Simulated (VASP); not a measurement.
# SiGe (Pm-3m) in VASP: single point with PBE

Aim: the single point of SiGe with PBE.

All numbers are computed with VASP 6.6.1; they aren't measurements. Logs are shortened: lines on timing, memory, paths and dates and some standing lists are left out, and cuts for length are marked.

**1. The cell of the first run**

It takes space group Pm-3m (No. 221, cubic). Conventional cell: a = 3.210 Å, b = 3.210 Å, c = 3.210 Å, α = 90.00°, β = 90.00°, γ = 90.00°. Within 3.7 Å of Ge (site symmetry m-3m) lie 8 Si at 2.78 Å and 6 Ge at 3.21 Å. Within 3.7 Å of Si (site symmetry m-3m) lie 8 Ge at 2.78 Å and 6 Si at 3.21 Å.

**2. Single point, PBE**

INCAR

```
  PREC = Accurate
  ENCUT = 500
  EDIFF = 1E-6
  ISMEAR = -1
  SIGMA = 0.02
  LREAL = F
  LASPH = T
  NELM = 120
  ALGO = Normal
  ISIF = 2
  LWAVE = F
  LCHARG = F
  GGA = PE
  NBANDS = 16
  GGA_COMPAT = F
```

KPOINTS

```
regular mesh
0
Gamma
  6 6 6
```

POSCAR

```
SiGe
1.0
    3.2101506320      0.0000000000      0.0000000000
    0.0000000000      3.2101506320      0.0000000000
    0.0000000000      0.0000000000      3.2101506320
Ge Si
1 1
Direct
    0.0000000000      0.0000000000      0.0000000000
    0.5000000000      0.5000000000      0.5000000000
```

Potentials or basis: VASP PAW PBE potentials, release 64 (Ge_d, Si).

On the command line:

```console
$ cat potpaw_PBE.64/Ge_d/POTCAR potpaw_PBE.64/Si/POTCAR > POTCAR
$ mpirun -np 1 vasp_std > vasp.out
```

OUTCAR:

```text
PREC = Accurate
   ENCUT = 500
   EDIFF = 1E-6
   ISMEAR = -1
   LREAL = F
   LASPH = T
   NELM = 120
   ISIF = 2
   GGA = PE

 ion  position               nearest neighbor table
   1  0.000  0.000  0.000-   2 2.78   2 2.78   2 2.78   2 2.78   2 2.78   2 2.78   2 2.78   2 2.78

   2  0.500  0.500  0.500-   1 2.78   1 2.78   1 2.78   1 2.78   1 2.78   1 2.78   1 2.78   1 2.78

  LATTYP: Found a simple cubic cell.
 ALAT       =     3.2101506320

  Lattice vectors:

 A1 = (   3.2101506320,   0.0000000000,   0.0000000000)
 A2 = (   0.0000000000,   3.2101506320,   0.0000000000)
 A3 = (   0.0000000000,   0.0000000000,   3.2101506320)

Analysis of symmetry for initial positions (statically):
=====================================================================
 Subroutine PRICEL returns:
 Original cell was already a primitive cell.

 Routine SETGRP: Setting up the symmetry group for a
 simple cubic supercell.

 Subroutine GETGRP returns: Found 48 space group operations
 (whereof 48 operations were pure point group operations)
 out of a pool of 48 trial point group operations.

The static configuration has the point symmetry O_h .

Analysis of symmetry for dynamics (positions and initial velocities):
=====================================================================
 Subroutine PRICEL returns:
 Original cell was already a primitive cell.

 Routine SETGRP: Setting up the symmetry group for a
 simple cubic supercell.

 Subroutine GETGRP returns: Found 48 space group operations
 (whereof 48 operations were pure point group operations)
 out of a pool of 48 trial point group operations.

The dynamic configuration has the point symmetry O_h .

 Subroutine INISYM returns: Found 48 space group operations
 (whereof 48 operations are pure point group operations),
 and found     1 'primitive' translations

----------------------------------------------------------------------------------------

                                     Primitive cell

  volume of cell :      33.0808

  direct lattice vectors                    reciprocal lattice vectors
     3.210150632  0.000000000  0.000000000     0.311511862  0.000000000  0.000000000
     0.000000000  3.210150632  0.000000000     0.000000000  0.311511862  0.000000000
     0.000000000  0.000000000  3.210150632     0.000000000  0.000000000  0.311511862

  length of vectors
     3.210150632  3.210150632  3.210150632     0.311511862  0.311511862  0.311511862

  position of ions in fractional coordinates (direct lattice)
     0.000000000  0.000000000  0.000000000
     0.500000000  0.500000000  0.500000000

  ion indices of the primitive-cell ions
   primitive index   ion index
                 1           1
                 2           2

----------------------------------------------------------------------------------------

 KPOINTS: regular mesh

Automatic generation of k-mesh.
 Grid dimensions read from file:
 generate k-points for:    6    6    6

 Generating k-lattice:

  Cartesian coordinates                     Fractional coordinates (reciprocal lattice)
     0.051918644  0.000000000  0.000000000     0.166666667  0.000000000  0.000000000
     0.000000000  0.051918644  0.000000000     0.000000000  0.166666667  0.000000000
     0.000000000  0.000000000  0.051918644     0.000000000  0.000000000  0.166666667

  Length of vectors
     0.051918644  0.051918644  0.051918644

  Shift w.r.t. Gamma in fractional coordinates (k-lattice)
     0.000000000  0.000000000  0.000000000

 Subroutine IBZKPT returns following result:
 ===========================================

 Found     20 irreducible k-points:

 Following reciprocal coordinates:
            Coordinates               Weight
  0.000000  0.000000  0.000000      1.000000
  0.166667  0.000000  0.000000      6.000000
  0.333333  0.000000  0.000000      6.000000
  0.500000  0.000000  0.000000      3.000000
  0.166667  0.166667  0.000000     12.000000
  0.333333  0.166667  0.000000     24.000000
[... 12 lines left out ...]
  0.500000  0.500000  0.333333      6.000000
  0.500000  0.500000  0.500000      1.000000
   k-points           NKPTS =     20   k-points in BZ     NKDIM =     20   number of bands    NBANDS=     16
   number of dos      NEDOS =    301   number of ions     NIONS =      2
   total plane-waves  NPLWV =  13824
   dimension x,y,z NGX =    24 NGY =   24 NGZ =   24
   dimension x,y,z NGXF=    48 NGYF=   48 NGZF=   48
   ions per type =               1   1
   NGX,Y,Z   is equivalent  to a cutoff of  12.43, 12.43, 12.43 a.u.
   NGXF,Y,Z  is equivalent  to a cutoff of  24.86, 24.86, 24.86 a.u.
 SYSTEM =  unknown system
   PREC   = accura    normal or accurate (medium, high low for compatibility)
   ISTART =      0    job   : 0-new  1-cont  2-samecut
   ICHARG =      2    charge: 1-file 2-atom 10-const
   ISPIN  =      1    spin polarized calculation?
   LNONCOLLINEAR =      F non collinear calculations
   LSORBIT =      F    spin-orbit coupling
   LASPH  =      T    aspherical Exc in radial PAW
   ENCUT  =  500.0 eV  36.75 Ry    6.06 a.u.   5.85  5.85  5.85*2*pi/ulx,y,z
   NELM   =    120;   NELMIN=  2; NELMDL= -5     # of ELM steps
   EDIFF  = 0.1E-05   stopping-criterion for ELM
   LREAL  =      F    real-space projection
   EDIFFG = 0.1E-04   stopping-criterion for IOM
   NSW    =      0    number of steps for IOM
   IBRION =     -1    ionic relax: 0-MD 1-quasi-New 2-CG
   NFREE  =      0    steps in history (QN), initial steepest desc. (CG)
   ISIF   =      2    stress and relaxation
   ISYM   =      2    0-nonsym 1-usesym 2-fastsym
   POTIM  = 0.5000    time-step for ionic-motion
   TEBEG  =    0.0;   TEEND  =   0.0 temperature during run
   PSTRESS=    0.0 pullay stress
   NELECT =      18.0000    total number of electrons
   NUPDOWN=      -1.0000    fix difference up-down
   EMIN   =  10.00;   EMAX   =-10.00  energy-range for DOS
   EFERMI =   0.00;   METHOD = LEGACY
   ISMEAR =    -1;   SIGMA  =   0.02  broadening in eV -4-tet -1-fermi 0-gaus
   EFERMI_NEDOS =   21; number of points for ismear=-14 and -15
   IALGO  =     38    algorithm
   IMIX   =      4    mixing-type and parameters
     AMIX     =   0.40;   BMIX     =  1.00
     AMIX_MAG =   1.60;   BMIX_MAG =  1.00
  volume/ion in A,a.u.               =      16.54       111.62
  Fermi-wavevector in a.u.,A,eV,Ry     =   1.336514  2.525646 24.303683  1.786270
  Thomas-Fermi vector in A             =   2.465135
   LORBIT       =      0    0 simple, 1 ext, 2 COOP (PROOUT), +10 PAW based schemes
   GGA     = PE    functional components
   LHFCALC =     F    Hartree Fock is set to
   AEXX    =    0.0000 exact exchange contribution
   IVDW    =     0    specifies the selected vdW correction
   LEPSILON=     F    determine dielectric tensor
   LRPA    =     F    only Hartree local field effects (RPA)
 non-spin polarized calculation
  energy-cutoff  :      500.00
  volume of cell :       33.08
 maximum number of plane-waves:       852
 NGX is ok and might be reduce to    24
   NGX = 11   NGY = 11   NGZ = 11

 number of electron      17.9999973 magnetization

 Free energy of the ion-electron system (eV)
  ---------------------------------------------------
  ext. energy  EPLUGINS =         0.00000000
  ---------------------------------------------------
  free energy    TOTEN  =        -8.93272808 eV

  energy without entropy =       -8.92986105  energy(sigma->0) =       -8.93129456

 E-fermi :   8.1217     XC(G=0): -11.3189

 val. band max:        8.1121166181   @ k =   0.5000   0.1667   0.0000
 cond. band min:       8.1997666203   @ k =   0.1667   0.0000   0.0000
 fundamental gap:      0.0876500022
 Fermi energy:         8.1216981637

 k-point     1 :       0.0000    0.0000    0.0000
  band No.  band energies     occupation
      1     -16.3471      2.00000
      2     -16.3471      2.00000
      3     -16.3009      2.00000
      4     -16.3009      2.00000
      5     -16.3009      2.00000
      6      -5.4223      2.00000
[... 8 lines left out ...]
     15      18.5984      0.00000
     16      21.8013      0.00000

 k-point     2 :       0.1667    0.0000    0.0000
  band No.  band energies     occupation
      1     -16.3463      2.00000
      2     -16.3350      2.00000
      3     -16.3051      2.00000
      4     -16.3051      2.00000
      5     -16.3004      2.00000
      6      -5.0246      2.00000
[... 8 lines left out ...]
     15      17.0804      0.00000
     16      21.5979      0.00000

 k-point     3 :       0.3333    0.0000    0.0000
  band No.  band energies     occupation
      1     -16.3447      2.00000
      2     -16.3136      2.00000
      3     -16.3136      2.00000
      4     -16.3111      2.00000
      5     -16.2995      2.00000
      6      -3.8364      2.00000
[... 8 lines left out ...]
     15      18.2069      0.00000
     16      19.9242      0.00000

 k-point     4 :       0.5000    0.0000    0.0000
  band No.  band energies     occupation
      1     -16.3439      2.00000
      2     -16.3178      2.00000
      3     -16.3178      2.00000
      4     -16.2991      2.00000
      5     -16.2991      2.00000
      6      -2.1302      2.00000
[... 8 lines left out ...]
     15      16.2585      0.00000
     16      23.4394      0.00000
[... 248 lines left out ...]
 k-point    18 :       0.5000    0.3333    0.3333
  band No.  band energies     occupation
      1     -16.3341      2.00000
      2     -16.3329      2.00000
      3     -16.3271      2.00000
      4     -16.2882      2.00000
      5     -16.2760      2.00000
      6       0.8597      2.00000
[... 8 lines left out ...]
     15      23.5532      0.00000
     16      23.7594      0.00000

 k-point    19 :       0.5000    0.5000    0.3333
  band No.  band energies     occupation
      1     -16.3393      2.00000
      2     -16.3323      2.00000
      3     -16.3323      2.00000
      4     -16.2818      2.00000
      5     -16.2693      2.00000
      6       2.0572      2.00000
[... 8 lines left out ...]
     15      25.5539      0.00000
     16      25.5546      0.00000

 k-point    20 :       0.5000    0.5000    0.5000
  band No.  band energies     occupation
      1     -16.3379      2.00000
      2     -16.3379      2.00000
      3     -16.3379      2.00000
      4     -16.2690      2.00000
      5     -16.2690      2.00000
      6       3.0583      2.00000
[... 8 lines left out ...]
     15      28.0473      0.00000
     16      28.2549      0.00000

------------------------ aborting loop because EDIFF is reached ----------------------------------------

  FORCE on cell =-STRESS in cart. coord.  units (eV):
  Direction    XX          YY          ZZ          XY          YZ          ZX
  --------------------------------------------------------------------------------------
  -------------------------------------------------------------------------------------
  Total        0.8930017      0.8930017      0.8930017     -0.0000000     -0.0000000     -0.0000000
  in kB       43.2500509     43.2500509     43.2500509     -0.0000000     -0.0000000     -0.0000000
  external PRESSURE =      43.2500509 kB  Pullay stress =       0.0000000 kB

 VOLUME and BASIS-vectors are now :
 -----------------------------------------------------------------------------
  energy-cutoff  :      500.00
  volume of cell :       33.08
      direct lattice vectors                 reciprocal lattice vectors
     3.210150632  0.000000000  0.000000000     0.311511862  0.000000000  0.000000000
     0.000000000  3.210150632  0.000000000     0.000000000  0.311511862  0.000000000
     0.000000000  0.000000000  3.210150632     0.000000000  0.000000000  0.311511862

 POSITION                                       TOTAL-FORCE (eV/Angst)
 -----------------------------------------------------------------------------------
      0.00000      0.00000      0.00000         0.000000      0.000000      0.000000
      1.60508      1.60508      1.60508         0.000000      0.000000      0.000000
 -----------------------------------------------------------------------------------
    total drift:                                0.000000      0.000000      0.000000

  FREE ENERGIE OF THE ION-ELECTRON SYSTEM (eV)
  ---------------------------------------------------
  free  energy   TOTEN  =        -8.9327280774 eV

  energy  without entropy=       -8.9298610523  energy(sigma->0) =       -8.93129456
```

Wall time 8.7 s (1 thread of AMD EPYC 7R43 (Zen 3), shared host); peak memory 0.11 GiB.

What came out:

| Property | Result |
| --- | --- |
| Free energy | -8.9327 eV |
| Pressure | 4.3 GPa |
| Band gap on the k mesh | zero (bands 9 and 10 overlap by 5.33 eV) |

Caveat: the cell stands under pressure.
